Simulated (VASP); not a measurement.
A run of VASP 6.6.1 is set up as follows.

File INCAR:

```
PREC = Accurate ; ENCUT = 500
EDIFF = 1E-6 ; ISMEAR = 0
SIGMA = 0.1 ; LREAL = False
LASPH = True ; NELM = 120
ALGO = Normal ; ISIF = 2
LWAVE = False ; LCHARG = False
GGA = PS ; IVDW = 12
NBANDS = 24 ; GGA_COMPAT = False
```

KPOINTS

```
Automatic mesh
0
Gamma
  12 12 12
```

File POSCAR:

```
TePt
1.0
    1.9815661262      1.1440577364      6.6610334788
   -1.9815661262      1.1440577364      6.6610334788
    0.0000000000     -2.2881154728      6.6610334788
Te Pt
2 2
Direct
    0.5980000000      0.5980000000      0.5980000000
    0.4020000000      0.4020000000      0.4020000000
    0.8703333333      0.8703333333      0.8703333333
    0.1296666667      0.1296666667      0.1296666667
```

Potentials or basis: VASP PAW PBE potentials, release 64 (Te, Pt).

Launch:

```bash
$ cat potpaw_PBE.64/Te/POTCAR potpaw_PBE.64/Pt/POTCAR > POTCAR
$ mpirun -np 1 vasp_std > vasp.out
```

Problem. Estimate the band gap on the k mesh.

Solution. Zero (bands 16 and 17 overlap by 2.62 eV).

Problem. What does it give for the largest force?

Solution. 0.196 eV/Å.

Problem. Estimate the dispersion energy per atom.

Solution. -0.550 eV.

Forces in eV/Å, atoms in the order of the input:
```
Te   0.000  0.000  0.067
Te   0.000  0.000 -0.067
Pt   0.000  0.000 -0.196
Pt   0.000  0.000  0.196
```

Caveat: the cell stands under tension; the PAW data sets were made with another functional, which shifts forces and pressure a little; spin-orbit coupling is left out, which moves the levels of the heavy elements.

Run time: the PBEsol+D3(BJ) single point behind this (4 atoms in its input) took 24 min on one MPI rank of Intel Xeon 8259CL. The host was shared with other jobs, which can slow a run.
